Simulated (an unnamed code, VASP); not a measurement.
## One calculation of Rh, two programs

```
Rh
1.0
    -1.65289    1.65289    1.65289
     1.65289   -1.65289    1.65289
     1.65289    1.65289   -1.65289
Rh
1
Direct
  0.00000 0.00000 0.00000
```

Alike in both runs: task single point; functional PBE; k mesh 18 × 18 × 18; occupations gaussian, width 0.1 eV; no spin polarisation.

|  | VASP | unnamed code |
| --- | --- | --- |
| version | VASP 6.6.1 | unnamed code |
| potentials or method | VASP PAW PBE potentials, release 64 (Rh_pv) | scalar-relativistic, plane waves, PAW |
| plane-wave cutoff (eV) | 500 | 420 |
| valence electrons in the cell | 15 | 17 |

```tsv
	VASP	unnamed code	unnamed code less VASP
gap on the k mesh at the Fermi level (eV)	none	none	-
pressure (GPa)	-28.8	-28.9	-0.08
```

A gap of «none» marks a metal or a gap that the smearing closes. Both programs put the cell under strong tension, so it lies far from rest at this level. The functional is the same, so the differences come from potentials, cutoffs and numerics. VASP's potentials hold 15 valence electrons a cell and the unnamed code's 17, so a difference there can come from the potentials and not from the codes.

Cost of the runs:

|  | VASP | unnamed code |
| --- | --- | --- |
| wall time | not given | 1.7 s |
| run on | 1 core | 1 thread |
| processor | Intel Xeon 8259CL | not recorded |
| launch command | `mpirun -np 1 vasp_std > vasp.out` | `dft run input.yaml --threads 1 --pin off --max-ram 1331MiB --backend cpu --events-out ev --progress --plain --runs-dir out` |

Each run was timed once on a shared host, so it is rough. A run may also have computed things that aren't shown. The unnamed code was a development build. These times show the scale of the cost.
